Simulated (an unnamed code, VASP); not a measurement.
**Two plane-wave programs on Ta12HCN**

```
CELL_PARAMETERS angstrom
5.72020 0.00000 0.00000
-1.90673 5.39306 0.00000
0.00000 0.00000 24.88613
ATOMIC_POSITIONS crystal
Ta 0.25000 0.25000 0.32146
Ta 0.25000 0.75000 0.32146
Ta 0.75000 0.25000 0.32146
Ta 0.75000 0.75000 0.32146
Ta 0.50000 0.50000 0.41530
Ta 0.50000 0.00000 0.41530
Ta 0.00000 0.50000 0.41530
Ta 0.00000 0.00000 0.41530
Ta 0.75000 0.75000 0.50914
Ta 0.75000 0.25000 0.50914
Ta 0.25000 0.75000 0.50914
Ta 0.25000 0.25000 0.50914
C 0.25000 0.25000 0.67297
N 0.25000 0.25000 0.62647
H 0.25000 0.25000 0.71550
```

Alike in both runs: functional RPBE; k mesh 5 × 5 × 1; occupations fermi-dirac, width 0.05 eV; no spin polarisation.

|  | VASP | unnamed code |
| --- | --- | --- |
| version | VASP 6.6.1 | unnamed code |
| potentials or method | VASP PAW PBE potentials, release 64 (Ta_pv, C, N, H) | unnamed-code PAW |
| plane-wave cutoff (eV) | 520 | 420 |
| valence electrons in the cell | 142 | 166 |
| task | single point | projected density of states |

|  | VASP | unnamed code | unnamed code less VASP |
| --- | --- | --- | --- |
| gap on the k mesh at the Fermi level (eV) | none | none | - |
| rms of the force components (eV/Å) | 0.273 | 0.209 | -0.0636 |

VASP's potentials were made for PBE, not for RPBE. Atom by atom the forces differ by 0.107 eV/Å (rms over components). A gap of «none» marks a metal or a gap that the smearing closes. VASP's potentials hold 142 valence electrons a cell and the unnamed code's 166, so a difference there can come from the potentials and not from the codes.

Neither program's run includes spin-orbit coupling. Noted on VASP's run: the standard files for N, O and F lose accuracy on very short bonds.

Run times:

- unnamed code: 92 s of wall time on 4 threads of an Arm Neoverse V2, started by `dft run input.yaml --threads 4 --pin off --max-ram 11264MiB --backend cpu --events-out ev --progress --plain --runs-dir out`.

Each time is that of a single run on a host shared with other jobs, which can slow it. A run may also have computed things that aren't shown. The unnamed code was a development build.
